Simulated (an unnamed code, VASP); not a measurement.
# Al in VASP and in the unnamed code

File INCAR:

```
SYSTEM = Al
PREC = Accurate
ENCUT = 520
EDIFF = 1E-6
ISMEAR = 0
SIGMA = 0.15
LREAL = .False.
LASPH = .True.
NELM = 60
ALGO = Fast
ISIF = 2
LWAVE = .False.
LCHARG = .False.
GGA = PS
NBANDS = 8
```

Contents of KPOINTS:

```
regular mesh
0
Gamma
  26 26 26
  0 0 0
```

Contents of POSCAR:

```
Al
1.0
   -1.5582458338      1.6546321740      1.6064390039
    1.5582458338     -1.6546321740      1.6064390039
    1.5582458338      1.6546321740     -1.6064390039
Al
1
Direct
    0.0000000000      0.0000000000      0.0000000000
```

Input for the unnamed code:

```yaml
crystal:
  lattice:
    - [-1.5582458338, 1.654632174, 1.6064390039]
    - [1.5582458338, -1.654632174, 1.6064390039]
    - [1.5582458338, 1.654632174, -1.6064390039]
  atoms:
    - { symbol: Al, position: [0.0, 0.0, 0.0] }
basis:
  ecutwfc: 420
kpoints:
  mp_grid: { grid: [26, 26, 26] }
hamiltonian:
  xc: pbesol
scf:
  occupations: { method: gaussian, width: 0.15 }
output:
  forces: true
  stress: true
  eigenvalues: true
```

Change from the starting cell: strain -0.0300 x Voigt [1, -1, 0, 0, 0, 0], atoms carried along.

Alike in both runs: task single point; functional PBEsol; k mesh 26 × 26 × 26; occupations gaussian, width 0.15 eV; no spin polarisation.

```csv
,VASP,unnamed code
version,VASP 6.6.1,unnamed code
potentials or method,"VASP PAW PBE potentials, release 64 (Al)","scalar-relativistic, plane waves, PAW"
plane-wave cutoff (eV),520,420
valence electrons in the cell,3,3
```

```csv
,VASP,unnamed code,unnamed code less VASP
gap on the k mesh at the Fermi level (eV),none,none,-
pressure (GPa),0.1,0.0,-0.06
"traceless stress, the component that is largest in VASP (GPa)",1.09,1.08,-0.002
```

VASP's potentials were made for PBE, not for PBEsol. A gap of «none» marks a metal or a gap that the smearing closes.

Time and hardware:

|  | VASP | unnamed code |
| --- | --- | --- |
| wall time | not given | 15 s |
| run on | 1 core | 1 thread |
| processor | Intel Xeon 6975P-C (Granite Rapids) | Arm Neoverse V1 |
| launch command | `mpirun -np 1 vasp_std > vasp.out` | `dft run input.yaml --threads 1 --pin off --max-ram 2560MiB --backend cpu --events-out ev --progress --plain --runs-dir out` |

Each run was timed once on a host shared with other jobs, which can slow it. A time includes anything else that the run computed. The unnamed code was a development build. These times show the scale of the cost.
